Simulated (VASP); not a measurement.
# Ca (I4/mmm) in VASP: single point with AM05

Aim: the single point of Ca with AM05.

Program: VASP 6.6.1. These are calculated values, not measurements. Logs are shortened: lines on timing, memory, paths and dates and some standing lists are left out, and cuts for length are marked.

### 1 The cell of the first run

Symmetry: I4/mmm, No. 139, tetragonal system. Conventional cell: a = 4.410 Å, b = 4.410 Å, c = 4.392 Å, α = 90.00°, β = 90.00°, γ = 90.00°. Ca (site symmetry 4/mmm) has 14 Ca at 3.81 to 4.41 Å within 5.0 Å.

This isn't the form of Ca at room conditions, which is fcc.

### 2 Single point, AM05

The input, POSCAR:

```
Ca
1.0
   -2.2052049036      2.2052049036      2.1961148100
    2.2052049036     -2.2052049036      2.1961148100
    2.2052049036      2.2052049036     -2.1961148100
Ca
1
Direct
    0.5000000000      0.5000000000      0.0000000000
```

The input, INCAR.step1:

```
GGA      = AM             # functional
ISMEAR   = 1              # smearing method
SIGMA    = 0.1            # smearing width, eV
LWAVE    = F              # write WAVECAR
LCHARG   = T              # write CHGCAR
NBANDS   = 19             # bands
PREC     = Accurate       # precision mode
LASPH    = T              # aspherical terms in the spheres
LREAL    = F              # projectors in reciprocal space
ALGO     = Normal         # electronic algorithm
EDIFF    = 1E-6           # SCF threshold, eV
NELM     = 120            # most SCF steps
GGA_COMPAT= F            
ENCUT    = 520            # plane-wave cutoff, eV
```

The input, KPOINTS.step1:

```
k-points
0
Gamma
  10 10 10
```

The input, INCAR.step2:

```
GGA      = AM             # functional
ISMEAR   = -5             # smearing method
LWAVE    = F              # write WAVECAR
LCHARG   = F              # write CHGCAR
NBANDS   = 19             # bands
PREC     = Accurate       # precision mode
LASPH    = T              # aspherical terms in the spheres
LREAL    = F              # projectors in reciprocal space
ALGO     = Normal         # electronic algorithm
EDIFF    = 1E-6           # SCF threshold, eV
NELM     = 120            # most SCF steps
GGA_COMPAT= F            
ENCUT    = 520            # plane-wave cutoff, eV
NEDOS    = 4001           # points of the DOS
LORBIT   = 11             # projections on sites
EMIN     = -15.0598     
EMAX     = 9.9402       
ICHARG   = 11             # starting density
```

The input, KPOINTS.step2:

```
Automatic mesh
0
Gamma
  26 26 26
  0 0 0
```

Potentials or basis: VASP PAW PBE potentials, release 64 (Ca_sv).

The run is started by

```bash
$ cat potpaw_PBE.64/Ca_sv/POTCAR > POTCAR
$ cp INCAR.step1 INCAR
$ cp KPOINTS.step1 KPOINTS
$ mpirun -np 1 vasp_std > vasp.out
$ cp INCAR.step2 INCAR
$ cp KPOINTS.step2 KPOINTS
$ mpirun -np 1 vasp_std > vasp.out
```

OUTCAR:

```text
GGA = AM
   ISMEAR = -5
   PREC = Accurate
   LASPH = T
   LREAL = F
   EDIFF = 1E-6
   NELM = 120
   ENCUT = 520
   LORBIT = 11
   EMIN = -15.0598
   ICHARG = 11

 ion  position               nearest neighbor table
   1  0.500  0.500  0.000-

  LATTYP: Found a body centered tetragonal cell.
 ALAT       =     4.4104098072
 C/A-ratio  =     0.9958778916

  Lattice vectors:

 A1 = (  -2.2052049036,   2.2052049036,   2.1961148100)
 A2 = (   2.2052049036,  -2.2052049036,   2.1961148100)
 A3 = (   2.2052049036,   2.2052049036,  -2.1961148100)

Analysis of symmetry for initial positions (statically):
=====================================================================
 Subroutine PRICEL returns:
 Original cell was already a primitive cell.

 Routine SETGRP: Setting up the symmetry group for a
 body centered tetragonal supercell.

 Subroutine GETGRP returns: Found 16 space group operations
 (whereof 16 operations were pure point group operations)
 out of a pool of 16 trial point group operations.

The static configuration has the point symmetry D_4h.

Analysis of symmetry for dynamics (positions and initial velocities):
=====================================================================
 Subroutine PRICEL returns:
 Original cell was already a primitive cell.

 Routine SETGRP: Setting up the symmetry group for a
 body centered tetragonal supercell.

 Subroutine GETGRP returns: Found 16 space group operations
 (whereof 16 operations were pure point group operations)
 out of a pool of 16 trial point group operations.

The dynamic configuration has the point symmetry D_4h.

 Subroutine INISYM returns: Found 16 space group operations
 (whereof 16 operations are pure point group operations),
 and found     1 'primitive' translations

----------------------------------------------------------------------------------------

                                     Primitive cell

  volume of cell :      42.7182

  direct lattice vectors                    reciprocal lattice vectors
    -2.205204904  2.205204904  2.196114810     0.000000000  0.226736300  0.227674800
     2.205204904 -2.205204904  2.196114810     0.226736300  0.000000000  0.227674800
     2.205204904  2.205204904 -2.196114810     0.226736300  0.226736300  0.000000000

  length of vectors
     3.814285987  3.814285987  3.814285987     0.321317855  0.321317855  0.320653550

  position of ions in fractional coordinates (direct lattice)
     0.500000000  0.500000000  0.000000000

[... 81 lines left out ...]
   IBRION =     -1    ionic relax: 0-MD 1-quasi-New 2-CG
   NFREE  =      0    steps in history (QN), initial steepest desc. (CG)
   ISIF   =      2    stress and relaxation
   ISYM   =      2    0-nonsym 1-usesym 2-fastsym
   POTIM  = 0.5000    time-step for ionic-motion
   TEBEG  =    0.0;   TEEND  =   0.0 temperature during run

   SCALEE = 1.0000    scale energy and forces
   PSTRESS=    0.0 pullay stress
   NELECT =      10.0000    total number of electrons
   NUPDOWN=      -1.0000    fix difference up-down
   EMIN   = -15.06;   EMAX   =  9.94  energy-range for DOS
   EFERMI =   0.00;   METHOD = LEGACY
   ISMEAR =    -5;   SIGMA  =   0.20  broadening in eV -4-tet -1-fermi 0-gaus
   EFERMI_NEDOS =   21; number of points for ismear=-14 and -15
   IALGO  =     38    algorithm
   IMIX   =      4    mixing-type and parameters
     AMIX     =   0.40;   BMIX     =  1.00
     AMIX_MAG =   1.60;   BMIX_MAG =  1.00
  volume/ion in A,a.u.               =      42.72       288.28
  Fermi-wavevector in a.u.,A,eV,Ry     =   1.008952  1.906643 13.850516  1.017984
  Thomas-Fermi vector in A             =   2.141851
   LORBIT       =     11    0 simple, 1 ext, 2 COOP (PROOUT), +10 PAW based schemes
   GGA     = AM    functional components
   LHFCALC =     F    Hartree Fock is set to
   AEXX    =    0.0000 exact exchange contribution
   IVDW    =     0    specifies the selected vdW correction
   LEPSILON=     F    determine dielectric tensor
   LRPA    =     F    only Hartree local field effects (RPA)

   CSHIFT  =0.1000    complex shift for real part using Kramers Kronig

   OMEGAMAX=  -1.0    maximum frequency
 non-spin polarized calculation
 Fermi weights with tetrahedron method with Bloechl corrections
  energy-cutoff  :      520.00
  volume of cell :       42.72
 maximum number of plane-waves:      1166

 number of electron      10.0000001 magnetization

 Free energy of the ion-electron system (eV)
  ---------------------------------------------------
  ext. energy  EPLUGINS =         0.00000000
  ---------------------------------------------------
  free energy    TOTEN  =        -1.98611115 eV

  energy without entropy =       -1.98611115  energy(sigma->0) =       -1.98611115

 E-fermi :   1.9509     XC(G=0):  -7.7216

 val. band max:        1.9798380922   @ k =  -0.4231  -0.4231   0.1923
 cond. band min:       1.9076941593   @ k =  -0.4615  -0.4615   0.1923
 fundamental gap:     -0.0721439329
 Fermi energy:         1.9508947452

 k-point     1 :       0.0000    0.0000    0.0000
  band No.  band energies     occupation
      1     -39.9552      2.00000
      2     -20.9951      2.00000
      3     -20.9940      2.00000
      4     -20.9940      2.00000
      5      -2.1147      2.00000
      6       4.1896      0.00000
[... 457 lines left out ...]
      4     -20.9953      2.00000
      5       0.3991      2.00000
      6       2.4147      0.00000
[... 9 lines left out ...]
     16      16.0021      0.00000
     17      17.0285      0.00000

 [... further k-points ...]

 [bands above 17 left out]

------------------------ aborting loop because EDIFF is reached ----------------------------------------

  FORCE on cell =-STRESS in cart. coord.  units (eV):
  Direction    XX          YY          ZZ          XY          YZ          ZX
  --------------------------------------------------------------------------------------
  -------------------------------------------------------------------------------------
  Total       -0.1118657     -0.1118657     -0.1177656      0.0000000     -0.0000000      0.0000000
  in kB       -4.1956057     -4.1956057     -4.4168844      0.0000000     -0.0000000      0.0000000
  external PRESSURE =      -4.2693652 kB  Pullay stress =       0.0000000 kB

 VOLUME and BASIS-vectors are now :
 -----------------------------------------------------------------------------
  energy-cutoff  :      520.00
  volume of cell :       42.72
      direct lattice vectors                 reciprocal lattice vectors
    -2.205204904  2.205204904  2.196114810     0.000000000  0.226736300  0.227674800
     2.205204904 -2.205204904  2.196114810     0.226736300  0.000000000  0.227674800
     2.205204904  2.205204904 -2.196114810     0.226736300  0.226736300  0.000000000

 POSITION                                       TOTAL-FORCE (eV/Angst)
 -----------------------------------------------------------------------------------
      0.00000      0.00000      2.19611        -0.000000      0.000000     -0.000000
 -----------------------------------------------------------------------------------
    total drift:                                0.000000     -0.000000      0.000000

  FREE ENERGIE OF THE ION-ELECTRON SYSTEM (eV)
  ---------------------------------------------------
  free  energy   TOTEN  =        -1.9861111509 eV

  energy  without entropy=       -1.9861111509  energy(sigma->0) =       -1.98611115

 total charge

# of ion       s       p       d       tot
------------------------------------------
    1        2.083   5.832   0.158   8.074
```

OUTCAR.step1:

```text
GGA = AM
   ISMEAR = 1
   PREC = Accurate
   LASPH = T
   LREAL = F
   EDIFF = 1E-6
   NELM = 120
[... 703 lines left out ...]
 POSITION                                       TOTAL-FORCE (eV/Angst)
 -----------------------------------------------------------------------------------
      0.00000      0.00000      2.19611        -0.000000      0.000000      0.000000
 -----------------------------------------------------------------------------------
    total drift:                                0.000000     -0.000000      0.000000

  FREE ENERGIE OF THE ION-ELECTRON SYSTEM (eV)
  ---------------------------------------------------
  free  energy   TOTEN  =        -1.9882430463 eV

  energy  without entropy=       -1.9869264551  energy(sigma->0) =       -1.98780418
```

Run time: 3.8 min. Hardware: 1 thread of AMD EPYC 9R45 (Zen 5), shared host; peak memory 0.96 GiB.

Results:

| Property | Result |
| --- | --- |
| Valence electrons inside the program's atomic spheres | Ca 8.07 |
| Density of states at the Fermi level | 2.01 states/eV/atom |

Caveat: the PAW data sets were made with another functional, which shifts forces and pressure a little; tetrahedron occupations give inexact forces and stress in metals.
